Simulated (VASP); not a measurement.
# TiN (Fm-3m) in VASP: single point with PBE

Aim: the single point of TiN with PBE.

Program: VASP 6.6.1. These are calculated values, not measurements. Logs are shortened: lines on timing, memory, paths and dates and some standing lists are left out, and cuts for length are marked.

**1. The cell of the first run**

The structure is cubic, space group Fm-3m (No. 225). The conventional cell has a = 4.247 Å, b = 4.247 Å, c = 4.247 Å, α = 90.00°, β = 90.00°, γ = 90.00°. Ti (site symmetry m-3m) has 6 N at 2.12 Å within 2.8 Å. N (site symmetry m-3m) has 6 Ti at 2.12 Å within 2.8 Å.

**2. Single point, PBE**

INCAR

```
  ALGO = Normal
  EDIFF = 1E-6
  ENCUT = 600
  GGA = PE
  GGA_COMPAT = False
  ISIF = 2
  ISMEAR = 0
  LASPH = True
  LCHARG = False
  LREAL = False
  LWAVE = False
  NBANDS = 16
  NELM = 120
  PREC = Accurate
  SIGMA = 0.1
```

KPOINTS

```
k-points
0
Gamma
  18 18 18
```

POSCAR

```
TiN
1.0
    0.0000000000      2.1233522795      2.1233522795
    2.1233522795      0.0000000000      2.1233522795
    2.1233522795      2.1233522795      0.0000000000
Ti N
1 1
Direct
    0.0000000000      0.0000000000      0.0000000000
    0.5000000000      0.5000000000      0.5000000000
```

Potentials or basis: VASP PAW PBE potentials, release 64 (Ti_sv, N).

Command:

```sh
> cat potpaw_PBE.64/Ti_sv/POTCAR potpaw_PBE.64/N/POTCAR > POTCAR
> mpirun -np 1 vasp_std > vasp.out
```

OUTCAR:

```text
EDIFF = 1E-6
   ENCUT = 600
   GGA = PE
   ISIF = 2
   ISMEAR = 0
   LASPH = True
   LREAL = False
   NELM = 120
   PREC = Accurate

 ion  position               nearest neighbor table
   1  0.000  0.000  0.000-   2 2.12   2 2.12   2 2.12   2 2.12   2 2.12   2 2.12
   2  0.500  0.500  0.500-   1 2.12   1 2.12   1 2.12   1 2.12   1 2.12   1 2.12

  LATTYP: Found a face centered cubic cell.
 ALAT       =     4.2467045590

  Lattice vectors:

 A1 = (   0.0000000000,   2.1233522795,   2.1233522795)
 A2 = (   2.1233522795,   0.0000000000,   2.1233522795)
 A3 = (   2.1233522795,   2.1233522795,   0.0000000000)

Analysis of symmetry for initial positions (statically):
=====================================================================
 Subroutine PRICEL returns:
 Original cell was already a primitive cell.

 Routine SETGRP: Setting up the symmetry group for a
 face centered cubic supercell.

 Subroutine GETGRP returns: Found 48 space group operations
 (whereof 48 operations were pure point group operations)
 out of a pool of 48 trial point group operations.

The static configuration has the point symmetry O_h .

Analysis of symmetry for dynamics (positions and initial velocities):
=====================================================================
 Subroutine PRICEL returns:
 Original cell was already a primitive cell.

 Routine SETGRP: Setting up the symmetry group for a
 face centered cubic supercell.

 Subroutine GETGRP returns: Found 48 space group operations
 (whereof 48 operations were pure point group operations)
 out of a pool of 48 trial point group operations.

The dynamic configuration has the point symmetry O_h .

 Subroutine INISYM returns: Found 48 space group operations
 (whereof 48 operations are pure point group operations),
 and found     1 'primitive' translations

----------------------------------------------------------------------------------------

                                     Primitive cell

  volume of cell :      19.1468

  direct lattice vectors                    reciprocal lattice vectors
     0.000000000  2.123352280  2.123352280    -0.235476706  0.235476706  0.235476706
     2.123352280  0.000000000  2.123352280     0.235476706 -0.235476706  0.235476706
     2.123352280  2.123352280  0.000000000     0.235476706  0.235476706 -0.235476706

  length of vectors
     3.002873591  3.002873591  3.002873591     0.407857618  0.407857618  0.407857618

  position of ions in fractional coordinates (direct lattice)
     0.000000000  0.000000000  0.000000000
     0.500000000  0.500000000  0.500000000

  ion indices of the primitive-cell ions
   primitive index   ion index
                 1           1
                 2           2

----------------------------------------------------------------------------------------

 KPOINTS: k-points

Automatic generation of k-mesh.
 Grid dimensions read from file:
 generate k-points for:   18   18   18

 Generating k-lattice:

  Cartesian coordinates                     Fractional coordinates (reciprocal lattice)
    -0.013082039  0.013082039  0.013082039     0.055555556  0.000000000  0.000000000
     0.013082039 -0.013082039  0.013082039     0.000000000  0.055555556  0.000000000
     0.013082039  0.013082039 -0.013082039     0.000000000  0.000000000  0.055555556

  Length of vectors
     0.022658757  0.022658757  0.022658757

  Shift w.r.t. Gamma in fractional coordinates (k-lattice)
     0.000000000  0.000000000  0.000000000

 Subroutine IBZKPT returns following result:
 ===========================================

 Found    195 irreducible k-points:

 Following reciprocal coordinates:
            Coordinates               Weight
  0.000000  0.000000  0.000000      1.000000
  0.055556  0.000000  0.000000      8.000000
  0.111111  0.000000  0.000000      8.000000
  0.166667  0.000000  0.000000      8.000000
  0.222222  0.000000  0.000000      8.000000
  0.277778  0.000000  0.000000      8.000000
[... 16 lines left out ...]
 -0.277778  0.055556  0.000000     24.000000
 -0.222222  0.055556  0.000000     24.000000
 [... further k-points ...]
   k-points           NKPTS =    195   k-points in BZ     NKDIM =    195   number of bands    NBANDS=     16
   number of dos      NEDOS =    301   number of ions     NIONS =      2
   total plane-waves  NPLWV =  13824
   dimension x,y,z NGX =    24 NGY =   24 NGZ =   24
   dimension x,y,z NGXF=    48 NGYF=   48 NGZF=   48
   ions per type =               1   1
   NGX,Y,Z   is equivalent  to a cutoff of  13.29, 13.29, 13.29 a.u.
   NGXF,Y,Z  is equivalent  to a cutoff of  26.57, 26.57, 26.57 a.u.
 SYSTEM =  unknown system
   PREC   = accura    normal or accurate (medium, high low for compatibility)
   ISTART =      0    job   : 0-new  1-cont  2-samecut
   ICHARG =      2    charge: 1-file 2-atom 10-const
   ISPIN  =      1    spin polarized calculation?
   LNONCOLLINEAR =      F non collinear calculations
   LSORBIT =      F    spin-orbit coupling
   LASPH  =      T    aspherical Exc in radial PAW
   ENCUT  =  600.0 eV  44.10 Ry    6.64 a.u.   6.00  6.00  6.00*2*pi/ulx,y,z
   NELM   =    120;   NELMIN=  2; NELMDL= -5     # of ELM steps
   EDIFF  = 0.1E-05   stopping-criterion for ELM
   LREAL  =      F    real-space projection
   EDIFFG = 0.1E-04   stopping-criterion for IOM
   NSW    =      0    number of steps for IOM
   IBRION =     -1    ionic relax: 0-MD 1-quasi-New 2-CG
   NFREE  =      0    steps in history (QN), initial steepest desc. (CG)
   ISIF   =      2    stress and relaxation
   ISYM   =      2    0-nonsym 1-usesym 2-fastsym
   POTIM  = 0.5000    time-step for ionic-motion
   TEBEG  =    0.0;   TEEND  =   0.0 temperature during run
   PSTRESS=    0.0 pullay stress
   NELECT =      17.0000    total number of electrons
   NUPDOWN=      -1.0000    fix difference up-down
   EMIN   =  10.00;   EMAX   =-10.00  energy-range for DOS
   EFERMI =   0.00;   METHOD = LEGACY
   ISMEAR =     0;   SIGMA  =   0.10  broadening in eV -4-tet -1-fermi 0-gaus
   EFERMI_NEDOS =   21; number of points for ismear=-14 and -15
   IALGO  =     38    algorithm
   IMIX   =      4    mixing-type and parameters
     AMIX     =   0.40;   BMIX     =  1.00
     AMIX_MAG =   1.60;   BMIX_MAG =  1.00
  volume/ion in A,a.u.               =       9.57        64.60
  Fermi-wavevector in a.u.,A,eV,Ry     =   1.573472  2.973431 33.685507  2.475815
  Thomas-Fermi vector in A             =   2.674751
   LORBIT       =      0    0 simple, 1 ext, 2 COOP (PROOUT), +10 PAW based schemes
   GGA     = PE    functional components
   LHFCALC =     F    Hartree Fock is set to
   AEXX    =    0.0000 exact exchange contribution
   IVDW    =     0    specifies the selected vdW correction
   LEPSILON=     F    determine dielectric tensor
   LRPA    =     F    only Hartree local field effects (RPA)
 non-spin polarized calculation
 Gauss-broadening in eV      SIGMA  =   0.10
  energy-cutoff  :      600.00
  volume of cell :       19.15
 maximum number of plane-waves:       650
   NGX = 11   NGY = 11   NGZ = 11

 number of electron      17.0000002 magnetization

 Free energy of the ion-electron system (eV)
  ---------------------------------------------------
  ext. energy  EPLUGINS =         0.00000000
  ---------------------------------------------------
  free energy    TOTEN  =       -19.63989884 eV

  energy without entropy =      -19.63562234  energy(sigma->0) =      -19.63776059

 E-fermi :  11.4023     XC(G=0): -13.0005

 val. band max:       11.3716078580   @ k =  -0.1667   0.1111   0.0000
 cond. band min:      11.4069216625   @ k =   0.1111   0.0556   0.0000
 fundamental gap:      0.0353138046
 Fermi energy:        11.4023445598

 k-point     1 :       0.0000    0.0000    0.0000
  band No.  band energies     occupation
      1     -46.4746      2.00000
      2     -22.4572      2.00000
      3     -22.4572      2.00000
      4     -22.4572      2.00000
      5      -5.6798      2.00000
      6       9.3613      2.00000
[... 8 lines left out ...]
     15      24.5642      0.00000
     16      31.0957      0.00000

 k-point     2 :       0.0556    0.0000    0.0000
  band No.  band energies     occupation
      1     -46.4718      2.00000
      2     -22.4774      2.00000
      3     -22.4589      2.00000
      4     -22.4589      2.00000
      5      -5.6198      2.00000
      6       8.9982      2.00000
[... 8 lines left out ...]
     15      24.6109      0.00000
     16      31.0119      0.00000

 k-point     3 :       0.1111    0.0000    0.0000
  band No.  band energies     occupation
      1     -46.4636      2.00000
      2     -22.5349      2.00000
      3     -22.4638      2.00000
      4     -22.4638      2.00000
      5      -5.4446      2.00000
      6       8.2177      2.00000
[... 8 lines left out ...]
     15      24.6791      0.00000
     16      30.7388      0.00000

 k-point     4 :       0.1667    0.0000    0.0000
  band No.  band energies     occupation
      1     -46.4510      2.00000
      2     -22.6220      2.00000
      3     -22.4711      2.00000
      4     -22.4711      2.00000
      5      -5.1676      2.00000
      6       7.2921      2.00000
[... 8 lines left out ...]
     15      24.6160      0.00000
     16      30.1911      0.00000
[... 324 lines left out ...]
 k-point    22 :      -0.3333    0.0556    0.0000
  band No.  band energies     occupation
      1     -46.3973      2.00000
      2     -22.9643      2.00000
      3     -22.5222      2.00000
      4     -22.4958      2.00000
      5      -3.8478      2.00000
      6       4.3761      2.00000
[... 8 lines left out ...]
     15      24.3433      0.00000
     16      26.8314      0.00000

 k-point    23 :      -0.2778    0.0556    0.0000
  band No.  band energies     occupation
      1     -46.4119      2.00000
      2     -22.8707      2.00000
      3     -22.5147      2.00000
      4     -22.4854      2.00000
      5      -4.2443      2.00000
      6       5.1083      2.00000
[... 8 lines left out ...]
     15      24.1834      0.00000
     16      27.5969      0.00000

 k-point    24 :      -0.2222    0.0556    0.0000
  band No.  band energies     occupation
      1     -46.4281      2.00000
      2     -22.7652      2.00000
      3     -22.5047      2.00000
      4     -22.4754      2.00000
      5      -4.6481      2.00000
      6       5.9460      2.00000
[... 8 lines left out ...]
     15      24.3129      0.00000
     16      28.4201      0.00000

 [... further k-points ...]

------------------------ aborting loop because EDIFF is reached ----------------------------------------

  FORCE on cell =-STRESS in cart. coord.  units (eV):
  Direction    XX          YY          ZZ          XY          YZ          ZX
  --------------------------------------------------------------------------------------
  -------------------------------------------------------------------------------------
  Total        0.0433808      0.0433808      0.0433808      0.0000000     -0.0000000      0.0000000
  in kB        3.6300457      3.6300457      3.6300457      0.0000000     -0.0000000      0.0000000
  external PRESSURE =       3.6300457 kB  Pullay stress =       0.0000000 kB

 VOLUME and BASIS-vectors are now :
 -----------------------------------------------------------------------------
  energy-cutoff  :      600.00
  volume of cell :       19.15
      direct lattice vectors                 reciprocal lattice vectors
     0.000000000  2.123352280  2.123352280    -0.235476706  0.235476706  0.235476706
     2.123352280  0.000000000  2.123352280     0.235476706 -0.235476706  0.235476706
     2.123352280  2.123352280  0.000000000     0.235476706  0.235476706 -0.235476706

 POSITION                                       TOTAL-FORCE (eV/Angst)
 -----------------------------------------------------------------------------------
      0.00000      0.00000      0.00000         0.000000     -0.000000     -0.000000
      2.12335      2.12335      2.12335        -0.000000      0.000000      0.000000
 -----------------------------------------------------------------------------------
    total drift:                                0.000000     -0.000000     -0.000000

  FREE ENERGIE OF THE ION-ELECTRON SYSTEM (eV)
  ---------------------------------------------------
  free  energy   TOTEN  =       -19.6398988376 eV

  energy  without entropy=      -19.6356223448  energy(sigma->0) =      -19.63776059
```

Run time: 47 s. Hardware: 1 thread of Intel Xeon 8481C, shared host; peak memory 0.19 GiB.

Results:

* Free energy: -19.6399 eV
* Pressure: 0.4 GPa
* Band gap on the k mesh: zero (an odd number of electrons rules out a gap without spin polarisation)

Caveat: an odd number of electrons without spin polarisation forces a metal; a magnetic or distorted state may lie lower.

The gap in the log of VASP goes by the Fermi energy; the results here count the filled bands.